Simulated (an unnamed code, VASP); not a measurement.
## Two plane-wave programs on P

```
P
1.0
    -3.31741    0.00000    0.00000
     0.00000    0.00000   -4.19717
     0.00000  -11.04071    0.00000
P
8
Direct
  0.00000 0.07287 0.79718
  0.50000 0.07287 0.33115
  0.00000 0.42713 0.33115
  0.50000 0.42713 0.79718
  0.00000 0.92713 0.60092
  0.50000 0.92713 0.13489
  0.00000 0.57287 0.13489
  0.50000 0.57287 0.60092
```

Alike in both runs: task single point; functional PBEsol; k mesh 14 × 11 × 5; occupations gaussian, width 0.15 eV; no spin polarisation.

|  | VASP | unnamed code |
| --- | --- | --- |
| version | VASP 6.6.1 | unnamed code |
| potentials or method | VASP PAW PBE potentials, release 64 (P) | scalar-relativistic, plane waves, PAW |
| plane-wave cutoff (eV) | 520 | 420 |
| valence electrons in the cell | 40 | 40 |

|  | VASP | unnamed code | unnamed code less VASP |
| --- | --- | --- | --- |
| gap on the k mesh at the Fermi level (eV) | none | none | - |
| pressure (GPa) | -0.5 | -0.4 | +0.09 |
| traceless stress, the component that is largest in VASP (GPa) | -0.87 | -0.80 | +0.075 |
| rms of the force components (eV/Å) | 0.053 | 0.043 | -0.0104 |

VASP's potentials were made for PBE, not for PBEsol. Atom by atom the forces differ by 0.017 eV/Å (rms over components). A gap of «none» marks a metal or a gap that the smearing closes.

Time and hardware:

|  | VASP | unnamed code |
| --- | --- | --- |
| wall time | not given | 30 s |
| run on | 1 core | 2 threads |
| processor | Intel Xeon 8259CL | Intel Xeon at 2.7 GHz |
| launch command | `mpirun -np 1 vasp_std > vasp.out` | `dft run input.yaml --threads 2 --pin off --max-ram 5120MiB --backend cpu --events-out ev --progress --plain --runs-dir out` |

Each run was timed once on a shared host, so it is rough. A run may also have computed things that aren't shown. The unnamed code was a development build. These times show the scale of the cost.
